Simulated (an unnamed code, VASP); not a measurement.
Two plane-wave programs on ZrSi2

```
Zr Si
1.0
     1.84423   -7.43326    0.00000
     1.84423    7.43326    0.00000
     0.00000    0.00000    3.66636
Zr Si
2 4
Direct
  0.89409 0.10591 0.25000
  0.10591 0.89409 0.75000
  0.55160 0.44840 0.25000
  0.44840 0.55160 0.75000
  0.25032 0.74968 0.25000
  0.74968 0.25032 0.75000
```

Alike in both runs: functional r2SCAN; k mesh 10 × 10 × 10; occupations gaussian, width 0.1 eV; no spin polarisation.

The unnamed code relaxed the structure, and its values are those at the end. VASP's run is a single point on that final structure, the one shown.

|  | VASP | unnamed code |
| --- | --- | --- |
| version | VASP 6.6.1 | unnamed code |
| potentials or method | VASP PAW PBE potentials, release 64 (Zr_sv, Si) | scalar-relativistic, plane waves, PAW |
| plane-wave cutoff (eV) | 520 | 500 |
| valence electrons in the cell | 40 | 40 |

|  | VASP | unnamed code | unnamed code less VASP |
| --- | --- | --- | --- |
| gap on the k mesh at the Fermi level (eV) | none | none | - |
| pressure (GPa) | 0.0 | 0.0 | +0.02 |
| rms of the force components (eV/Å) | 0.006 | 0.001 | -0.0054 |

VASP's potentials were made for PBE, not for r2SCAN. A gap of «none» marks a metal or a gap that the smearing closes.

Time and hardware:

- unnamed code: 7.0 min of wall time on 2 threads of an Intel Xeon at 2.5 GHz (Skylake/Cascade Lake), started by `dft run input.yaml --threads 2 --pin off --max-ram 5120MiB --backend cpu --events-out ev --progress --plain --runs-dir out`.

Each time is that of a single run on a host shared with other jobs, which can slow it. The unnamed code's time covers its whole relaxation, of 6 steps. The unnamed code was a development build.
